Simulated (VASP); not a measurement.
Input of a VASP 6.6.1 run:

File INCAR:

```
PREC = Accurate
ENCUT = 520
EDIFF = 1E-6
ISMEAR = 0
SIGMA = 0.1
LREAL = False
LASPH = True
NELM = 60
ALGO = Normal
ISIF = 2
LWAVE = False
LCHARG = False
GGA = PE
NBANDS = 66
```

KPOINTS

```
regular mesh
0
Gamma
  15 15 2
```

The input POSCAR:

```
Pt
1.0
    2.8072945027      0.0000000000      0.0000000000
   -1.4036472513      2.4311883552      0.0000000000
    0.0000000000      0.0000000000     25.6115737770
Pt
11
Direct
    0.3333333333      0.6666666667      0.0000000000
    0.6666666667      0.3333333333      0.0905417869
    0.0000000000      0.0000000000      0.1798824780
    0.3333333333      0.6666666667      0.2693956331
    0.6666666667      0.3333333333      0.3589718718
    0.0000000000      0.0000000000      0.4491493276
    0.6666666667      0.3333333333      0.9094582131
    0.0000000000      0.0000000000      0.8201175220
    0.3333333333      0.6666666667      0.7306043669
    0.6666666667      0.3333333333      0.6410281282
    0.0000000000      0.0000000000      0.5508506724
```

Potentials or basis: VASP PAW PBE potentials, release 64 (Pt).

The run is started by

```bash
$ cat potpaw_PBE.64/Pt/POTCAR > POTCAR
$ mpirun -np 1 vasp_std > vasp.out
```

Task: Predict the pressure.

Result: -2.3 GPa.

Task: Predict the largest force.

Result: 0.005 eV/Å.

Forces on the atoms (eV/Å):
```
Pt   0.000  0.000  0.000
Pt   0.000  0.000  0.001
Pt   0.000  0.000 -0.001
Pt   0.000  0.000  0.000
Pt   0.000  0.000  0.000
Pt   0.000  0.000 -0.005
Pt   0.000  0.000 -0.001
Pt   0.000  0.000  0.001
Pt   0.000  0.000  0.000
Pt   0.000  0.000  0.000
Pt   0.000  0.000  0.005
```

Caveat: the highest band is partly filled, so the run has too few bands.

The PBE single point behind this (11 atoms in its input) took 47 min on one MPI rank of AMD EPYC 7R13. The host was shared with other jobs, which can slow a run.
